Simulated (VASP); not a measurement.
# Sb (P2_1/m) in VASP: a series of runs

The runs below take Sb through single point, with PBEsol.

Everything below comes from runs of VASP 6.6.1. Logs are shortened: lines on timing, memory, paths and dates and some standing lists are left out, and cuts for length are marked.

### Step 1. The cell of the first run

It takes space group P2_1/m (No. 11, monoclinic). The conventional cell has a = 3.059 Å, b = 4.259 Å, c = 4.316 Å, α = 90.00°, β = 90.51°, γ = 90.00°. Sb (site symmetry m) has 6 Sb at 2.98 to 3.09 Å within 3.9 Å.

### Step 2. Single point, PBEsol

File INCAR:

```
SYSTEM = Sb
  PREC = Accurate
  ENCUT = 500
  EDIFF = 1E-6
  ISMEAR = -1
  SIGMA = 0.1
  LREAL = .FALSE.
  LASPH = .TRUE.
  NELM = 120
  ALGO = Normal
  ISIF = 2
  LWAVE = .FALSE.
  LCHARG = .FALSE.
  GGA = PS
  NBANDS = 12
  GGA_COMPAT = .FALSE.
```

File KPOINTS:

```
Automatic mesh
0
G
  7 5 5
  0 0 0
```

File POSCAR:

```
Sb
1.0
    3.0586616250      0.0000000000      0.0000000000
    0.0000000000      4.2587682402      0.0000000000
   -0.0381205934      0.0000000000      4.3159114163
Sb
2
Direct
    0.9886110000      0.7500000000      0.7588340000
    0.0113890000      0.2500000000      0.2411660000
```

Potentials or basis: VASP PAW PBE potentials, release 64 (Sb).

Launch:

```bash
cat potpaw_PBE.64/Sb/POTCAR > POTCAR
mpirun -np 1 vasp_std > vasp.out
```

OUTCAR:

```text
SYSTEM = Sb
   PREC = Accurate
   ENCUT = 500
   EDIFF = 1E-6
   ISMEAR = -1
   LREAL = .FALSE.
   LASPH = .TRUE.
   NELM = 120
   ISIF = 2
   GGA = PS

 ion  position               nearest neighbor table
   1  0.989  0.750  0.759-   2 2.98   2 2.98   2 3.09   2 3.09
   2  0.011  0.250  0.241-   1 2.98   1 2.98   1 3.09   1 3.09

  LATTYP: Found a simple monoclinic cell.
 ALAT       =     3.0586616250
 B/A-ratio  =     1.3923633152
 C/A-ratio  =     1.4111007668
 COS(beta)  =    -0.0088322263

  Lattice vectors:

 A1 = (   3.0586616250,   0.0000000000,   0.0000000000)
 A2 = (   0.0000000000,   4.2587682402,   0.0000000000)
 A3 = (  -0.0381205934,   0.0000000000,   4.3159114163)

Analysis of symmetry for initial positions (statically):
=====================================================================
 Subroutine PRICEL returns:
 Original cell was already a primitive cell.

 Routine SETGRP: Setting up the symmetry group for a
 simple monoclinic supercell.

 Subroutine GETGRP returns: Found  4 space group operations
 (whereof  2 operations were pure point group operations)
 out of a pool of  4 trial point group operations.

The static configuration has the point symmetry S_2 .
 The point group associated with its full space group is C_2h.

Analysis of symmetry for dynamics (positions and initial velocities):
=====================================================================
 Subroutine PRICEL returns:
 Original cell was already a primitive cell.

 Routine SETGRP: Setting up the symmetry group for a
 simple monoclinic supercell.

 Subroutine GETGRP returns: Found  4 space group operations
 (whereof  2 operations were pure point group operations)
 out of a pool of  4 trial point group operations.

The dynamic configuration has the point symmetry S_2 .
 The point group associated with its full space group is C_2h.

 Subroutine INISYM returns: Found  4 space group operations
 (whereof  2 operations are pure point group operations),
 and found     1 'primitive' translations

----------------------------------------------------------------------------------------

                                     Primitive cell

  volume of cell :      56.2196

  direct lattice vectors                    reciprocal lattice vectors
     3.058661625  0.000000000  0.000000000     0.326940382  0.000000000  0.002887724
     0.000000000  4.258768240  0.000000000     0.000000000  0.234809678  0.000000000
    -0.038120593  0.000000000  4.315911416     0.000000000  0.000000000  0.231700770

  length of vectors
     3.058661625  4.258768240  4.316079764     0.326953135  0.234809678  0.231700770

  position of ions in fractional coordinates (direct lattice)
     0.988611000  0.750000000  0.758834000
     0.011389000  0.250000000  0.241166000

  ion indices of the primitive-cell ions
   primitive index   ion index
                 1           1
                 2           2

----------------------------------------------------------------------------------------

 KPOINTS: Automatic mesh

Automatic generation of k-mesh.
 Grid dimensions read from file:
 generate k-points for:    7    5    5

 Generating k-lattice:

  Cartesian coordinates                     Fractional coordinates (reciprocal lattice)
     0.046705769  0.000000000  0.000412532     0.142857143  0.000000000  0.000000000
     0.000000000  0.046961936  0.000000000     0.000000000  0.200000000  0.000000000
     0.000000000  0.000000000  0.046340154     0.000000000  0.000000000  0.200000000

  Length of vectors
     0.046707591  0.046961936  0.046340154

  Shift w.r.t. Gamma in fractional coordinates (k-lattice)
     0.000000000  0.000000000  0.000000000

 Subroutine IBZKPT returns following result:
 ===========================================

 Found     54 irreducible k-points:

 Following reciprocal coordinates:
            Coordinates               Weight
  0.000000  0.000000  0.000000      1.000000
  0.142857  0.000000  0.000000      2.000000
  0.285714  0.000000  0.000000      2.000000
  0.428571  0.000000  0.000000      2.000000
  0.000000  0.200000  0.000000      2.000000
  0.142857  0.200000  0.000000      4.000000
[... 16 lines left out ...]
  0.428571  0.200000  0.200000      4.000000
 -0.428571  0.200000  0.200000      4.000000
 [... further k-points ...]
   k-points           NKPTS =     54   k-points in BZ     NKDIM =     54   number of bands    NBANDS=     12
   number of dos      NEDOS =    301   number of ions     NIONS =      2
   total plane-waves  NPLWV =  24576
   dimension x,y,z NGX =    24 NGY =   32 NGZ =   32
   dimension x,y,z NGXF=    48 NGYF=   64 NGZF=   64
   ions per type =               2
   NGX,Y,Z   is equivalent  to a cutoff of  13.04, 12.49, 12.33 a.u.
   NGXF,Y,Z  is equivalent  to a cutoff of  26.09, 24.98, 24.65 a.u.
 SYSTEM =  Sb
   PREC   = accura    normal or accurate (medium, high low for compatibility)
   ISTART =      0    job   : 0-new  1-cont  2-samecut
   ICHARG =      2    charge: 1-file 2-atom 10-const
   ISPIN  =      1    spin polarized calculation?
   LNONCOLLINEAR =      F non collinear calculations
   LSORBIT =      F    spin-orbit coupling
   LASPH  =      T    aspherical Exc in radial PAW
   ENCUT  =  500.0 eV  36.75 Ry    6.06 a.u.   5.58  7.76  7.87*2*pi/ulx,y,z
   NELM   =    120;   NELMIN=  2; NELMDL= -5     # of ELM steps
   EDIFF  = 0.1E-05   stopping-criterion for ELM
   LREAL  =      F    real-space projection
   EDIFFG = 0.1E-04   stopping-criterion for IOM
   NSW    =      0    number of steps for IOM
   IBRION =     -1    ionic relax: 0-MD 1-quasi-New 2-CG
   NFREE  =      0    steps in history (QN), initial steepest desc. (CG)
   ISIF   =      2    stress and relaxation
   ISYM   =      2    0-nonsym 1-usesym 2-fastsym
   POTIM  = 0.5000    time-step for ionic-motion
   TEBEG  =    0.0;   TEEND  =   0.0 temperature during run
   PSTRESS=    0.0 pullay stress
   NELECT =      10.0000    total number of electrons
   NUPDOWN=      -1.0000    fix difference up-down
   EMIN   =  10.00;   EMAX   =-10.00  energy-range for DOS
   EFERMI =   0.00;   METHOD = LEGACY
   ISMEAR =    -1;   SIGMA  =   0.10  broadening in eV -4-tet -1-fermi 0-gaus
   EFERMI_NEDOS =   21; number of points for ismear=-14 and -15
   IALGO  =     38    algorithm
   IMIX   =      4    mixing-type and parameters
     AMIX     =   0.40;   BMIX     =  1.00
     AMIX_MAG =   1.60;   BMIX_MAG =  1.00
  volume/ion in A,a.u.               =      28.11       189.69
  Fermi-wavevector in a.u.,A,eV,Ry     =   0.920687  1.739847 11.533185  0.847665
  Thomas-Fermi vector in A             =   2.046021
   LORBIT       =      0    0 simple, 1 ext, 2 COOP (PROOUT), +10 PAW based schemes
   GGA     = PS    functional components
   LHFCALC =     F    Hartree Fock is set to
   AEXX    =    0.0000 exact exchange contribution
   IVDW    =     0    specifies the selected vdW correction
   LEPSILON=     F    determine dielectric tensor
   LRPA    =     F    only Hartree local field effects (RPA)
 non-spin polarized calculation
  energy-cutoff  :      500.00
  volume of cell :       56.22
 maximum number of plane-waves:      1447
   NGX = 11   NGY = 15   NGZ = 15

 number of electron      10.0000001 magnetization

 Free energy of the ion-electron system (eV)
  ---------------------------------------------------
  ext. energy  EPLUGINS =         0.00000000
  ---------------------------------------------------
  free energy    TOTEN  =        -9.08885874 eV

  energy without entropy =       -9.05720701  energy(sigma->0) =       -9.07303287

 E-fermi :   7.6273     XC(G=0): -10.0003

 val. band max:        7.5687898683   @ k =   0.1429   0.4000   0.0000
 cond. band min:       7.6307454592   @ k =   0.1429   0.0000   0.4000
 fundamental gap:      0.0619555908
 Fermi energy:         7.6272879713

 k-point     1 :       0.0000    0.0000    0.0000
  band No.  band energies     occupation
      1      -5.1237      2.00000
      2       0.4692      2.00000
      3       3.8961      2.00000
      4       4.0373      2.00000
      5       9.6058      0.00000
      6      10.9998      0.00000
      7      11.2363      0.00000
      8      11.3538      0.00000
      9      14.6188      0.00000
     10      14.8431      0.00000
     11      15.5984      0.00000
     12      16.3236      0.00000

 k-point     2 :       0.1429    0.0000    0.0000
  band No.  band energies     occupation
      1      -4.8165      2.00000
      2       0.7888      2.00000
      3       4.1813      2.00000
      4       4.3224      2.00000
      5       8.2185      0.00540
      6       9.8932      0.00000
      7      11.5390      0.00000
      8      11.6542      0.00000
      9      13.1675      0.00000
     10      15.0805      0.00000
     11      15.9542      0.00000
     12      17.6290      0.00000

 k-point     3 :       0.2857    0.0000    0.0000
  band No.  band energies     occupation
      1      -3.9385      2.00000
      2       1.7392      2.00000
      3       4.7046      2.00000
      4       4.9522      2.00000
      5       5.0837      2.00000
      6       9.6139      0.00000
      7      10.7376      0.00000
      8      12.3411      0.00000
      9      12.4594      0.00000
     10      14.6695      0.00000
     11      14.8285      0.00000
     12      15.7759      0.00000
[... 286 lines left out ...]
 k-point    23 :       0.4286    0.2000    0.2000
  band No.  band energies     occupation
      1      -2.1779      2.00000
      2       1.4432      2.00000
      3       2.7552      2.00000
      4       4.8877      2.00000
      5       5.6990      2.00000
      6       8.8823      0.00001
      7       9.2584      0.00000
      8      11.2118      0.00000
      9      13.8274      0.00000
     10      14.2924      0.00000
     11      14.3609      0.00000
     12      14.8480      0.00000

 k-point    24 :      -0.4286    0.2000    0.2000
  band No.  band energies     occupation
      1      -2.1910      2.00000
      2       1.4681      2.00000
      3       2.7752      2.00000
      4       4.8978      2.00000
      5       5.6649      2.00000
      6       8.8886      0.00001
      7       9.2600      0.00000
      8      11.1918      0.00000
      9      13.7702      0.00000
     10      14.2650      0.00000
     11      14.2963      0.00000
     12      14.9219      0.00000

 [... further k-points ...]

------------------------ aborting loop because EDIFF is reached ----------------------------------------

  FORCE on cell =-STRESS in cart. coord.  units (eV):
  Direction    XX          YY          ZZ          XY          YZ          ZX
  --------------------------------------------------------------------------------------
  -------------------------------------------------------------------------------------
  Total        0.2353242      0.8235716      0.7239468      0.0000000      0.0000000      0.0237357
  in kB        6.7063949     23.4705889     20.6314273      0.0000000      0.0000000      0.6764332
  external PRESSURE =      16.9361370 kB  Pullay stress =       0.0000000 kB

 VOLUME and BASIS-vectors are now :
 -----------------------------------------------------------------------------
  energy-cutoff  :      500.00
  volume of cell :       56.22
      direct lattice vectors                 reciprocal lattice vectors
     3.058661625  0.000000000  0.000000000     0.326940382  0.000000000  0.002887724
     0.000000000  4.258768240  0.000000000     0.000000000  0.234809678  0.000000000
    -0.038120593  0.000000000  4.315911416     0.000000000  0.000000000  0.231700770

 POSITION                                       TOTAL-FORCE (eV/Angst)
 -----------------------------------------------------------------------------------
      2.99490      3.19408      3.27506         0.028490     -0.000000     -0.213298
      0.02564      1.06469      1.04085        -0.028490      0.000000      0.213298
 -----------------------------------------------------------------------------------
    total drift:                                0.000000      0.000000      0.000000

  FREE ENERGIE OF THE ION-ELECTRON SYSTEM (eV)
  ---------------------------------------------------
  free  energy   TOTEN  =        -9.0888587440 eV

  energy  without entropy=       -9.0572070057  energy(sigma->0) =       -9.07303287
```

Wall time 15 s (1 thread of Intel Xeon 8481C, shared host); peak memory 0.17 GiB.

Results:

```yaml
Free_energy: -9.0889 eV
Pressure: 1.7 GPa
Largest_force: 0.215 eV/Å
Band_gap_on_the_k_mesh: zero (bands 5 and 6 overlap by 7.23 eV)
```

Forces on the atoms (eV/Å):
```
Sb   0.028  0.000 -0.213
Sb  -0.028  0.000  0.213
```

Stress tensor (GPa, compression positive):
```
0.67 0.00 0.07
0.00 2.35 0.00
0.07 0.00 2.06
```

Caveat: the PAW data sets were made with another functional, which shifts forces and pressure a little; spin-orbit coupling is left out, which moves the levels of the heavy elements.

### Step 3. Single point, PBEsol

This run uses another cell than the first one, of 30.50 Å³/atom.

File INCAR:

```
SYSTEM = Sb
PREC     = Accurate       ! precision mode
ENCUT    = 500            ! plane-wave cutoff, eV
EDIFF    = 1E-6           ! SCF threshold, eV
ISMEAR   = -1             ! smearing method
SIGMA    = 0.1            ! smearing width, eV
LREAL    = .False.        ! projectors in reciprocal space
LASPH    = .True.         ! aspherical terms in the spheres
NELM     = 120            ! most SCF steps
ALGO     = Normal         ! electronic algorithm
ISIF     = 2              ! what is computed and relaxed
LWAVE    = .False.        ! write WAVECAR
LCHARG   = .False.        ! write CHGCAR
GGA      = PS             ! functional
NBANDS   = 12             ! bands
GGA_COMPAT= .False.
```

File KPOINTS:

```
Automatic mesh
0
Gamma
  7 5 5
  0 0 0
```

File POSCAR:

```
Sb
1.0
    3.1430807616      0.0000000000      0.0000000000
    0.0000000000      4.3763103490      0.0000000000
   -0.0391727227      0.0000000000      4.4350306782
Sb
2
Direct
    0.9886110000      0.7500000000      0.7588340000
    0.0113890000      0.2500000000      0.2411660000
```

Potentials or basis: VASP PAW PBE potentials, release 64 (Sb).

Launch:

```bash
cat potpaw_PBE.64/Sb/POTCAR > POTCAR
mpirun -np 1 vasp_std > vasp.out
```

It took 14 s on 1 thread of Intel Xeon 8481C, shared host; peak memory 0.17 GiB.

Results (log left out):

```yaml
Free_energy: -9.0611 eV
Pressure: -3.2 GPa
Largest_force: 0.073 eV/Å
Band_gap_on_the_k_mesh: zero (bands 5 and 6 overlap by 6.63 eV)
```

Forces in eV/Å, atoms in the order of the input:
```
Sb   0.035  0.000 -0.064
Sb  -0.035  0.000  0.064
```

Stress tensor (GPa, compression positive):
```
-3.71  0.00  0.06
 0.00 -2.74  0.00
 0.06  0.00 -3.03
```

Levels at points of the mesh, in eV from the Fermi level:
| k point | band 1 | band 2 | band 3 | band 4 | band 5 | band 6 | band 7 | band 8 | band 9 | band 10 |
| --- | --- | --- | --- | --- | --- | --- | --- | --- | --- | --- |
| (0.00, 0.00, 0.00) | -12.13 | -7.21 | -3.38 | -3.25 | 2.24 | 3.16 | 3.37 | 3.51 | 6.76 | 7.10 |

Caveat: the cell stands under tension; the PAW data sets were made with another functional, which shifts forces and pressure a little; spin-orbit coupling is left out, which moves the levels of the heavy elements.

The gap in the log of VASP goes by the Fermi energy; the results here count the filled bands.